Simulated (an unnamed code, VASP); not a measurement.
## TiAl3 in VASP and in the unnamed code

File INCAR:

```
PREC     = Accurate       # precision mode
ENCUT    = 600            # plane-wave cutoff, eV
EDIFF    = 1E-6           # SCF threshold, eV
ISMEAR   = 0              # smearing method
SIGMA    = 0.1            # smearing width, eV
LREAL    = F              # projectors in reciprocal space
LASPH    = T              # aspherical terms in the spheres
NELM     = 60             # most SCF steps
ALGO     = Normal         # electronic algorithm
ISIF     = 3              # what is computed and relaxed
LWAVE    = F              # write WAVECAR
LCHARG   = F              # write CHGCAR
GGA      = PE             # functional
IBRION   = 2              # ionic algorithm
NSW      = 90             # ionic steps
EDIFFG   = -0.04          # ionic threshold
```

Contents of KPOINTS:

```
Automatic mesh
0
Gamma
  3 3 4
```

Contents of POSCAR:

```
TiAl3
1.0
    6.0479940900      0.0000000000      0.0000000000
   -3.0239970400      5.2377165200      0.0000000000
    0.0000000000      0.0000000000      4.7182219700
Ti Al
2 6
Direct
    0.6666666700      0.3333333300      0.2500000000
    0.3333333300      0.6666666700      0.7500000000
    0.1774635600      0.3549271200      0.2500000000
    0.1774635600      0.8225364400      0.2500000000
    0.6450728800      0.8225364400      0.2500000000
    0.3549271200      0.1774635600      0.7500000000
    0.8225364400      0.1774635600      0.7500000000
    0.8225364400      0.6450728800      0.7500000000
```

Input for the unnamed code:

```yaml
crystal:
  lattice:
    - [6.04799409, 0.0, 0.0]
    - [-3.02399704, 5.23771652, 0.0]
    - [0.0, 0.0, 4.71822197]
  atoms:
    - { symbol: Ti, position: [0.66666667, 0.33333333, 0.25] }
    - { symbol: Ti, position: [0.33333333, 0.66666667, 0.75] }
    - { symbol: Al, position: [0.17746356, 0.35492712, 0.25] }
    - { symbol: Al, position: [0.17746356, 0.82253644, 0.25] }
    - { symbol: Al, position: [0.64507288, 0.82253644, 0.25] }
    - { symbol: Al, position: [0.35492712, 0.17746356, 0.75] }
    - { symbol: Al, position: [0.82253644, 0.17746356, 0.75] }
    - { symbol: Al, position: [0.82253644, 0.64507288, 0.75] }
basis:
  ecutwfc: 420
kpoints:
  mp_grid: { grid: [3, 3, 4] }
hamiltonian:
  xc: pbe
scf:
  occupations: { method: gaussian, width: 0.1 }
  lower_state_search: "off"
output:
  forces: true
  stress: true
  eigenvalues: true
relax:
  adjacent_minimum: "off"
  f_tol: 0.04
  max_steps: 70
  cell: { stress_tol: 0.4 }
```

Change from the starting cell: species swapped into the La3Mg type (P6_3/mmc, No. 194).

Alike in both runs: task relaxation of cell and atoms; functional PBE; k mesh 3 × 3 × 4; occupations gaussian, width 0.1 eV; no spin polarisation.

|  | VASP | unnamed code |
| --- | --- | --- |
| version | VASP 6.6.1 | unnamed code |
| potentials or method | VASP PAW PBE potentials, release 64 (Ti_sv, Al), cutoff 600 eV | scalar-relativistic, plane waves, PAW |
| valence electrons in the cell | 42 | 42 |

```tsv
	VASP	unnamed code	unnamed code less VASP
gap on the k mesh at the Fermi level, each at its own relaxed structure (eV)	none	none	-
relaxed volume (Å³/atom)	15.84	15.84	+0.001
relaxed cell length with the largest relative difference (Å)	4.676	4.672	-0.0043
```

A gap of «none» marks a metal or a gap that the smearing closes.

The k mesh is coarse, so the values compare programs but aren't converged. Noted on VASP's run: the volume moved by over 15 %.

How long it took:

|  | VASP | unnamed code |
| --- | --- | --- |
| wall time | not given | 7.4 s |
| run on | 1 core | 1 thread |
| processor | AMD EPYC 9R45 (Zen 5) | AMD EPYC 9R45 (Zen 5) |
| launch command | `mpirun -np 1 vasp_std > vasp.out` | `dft run input.yaml --threads 1 --pin off --max-ram 2560MiB --backend cpu --events-out ev --progress --plain --runs-dir out` |

Each run was timed once on a shared host, so it is rough. The unnamed code's time covers its whole relaxation, of 6 steps. The unnamed code was a development build.
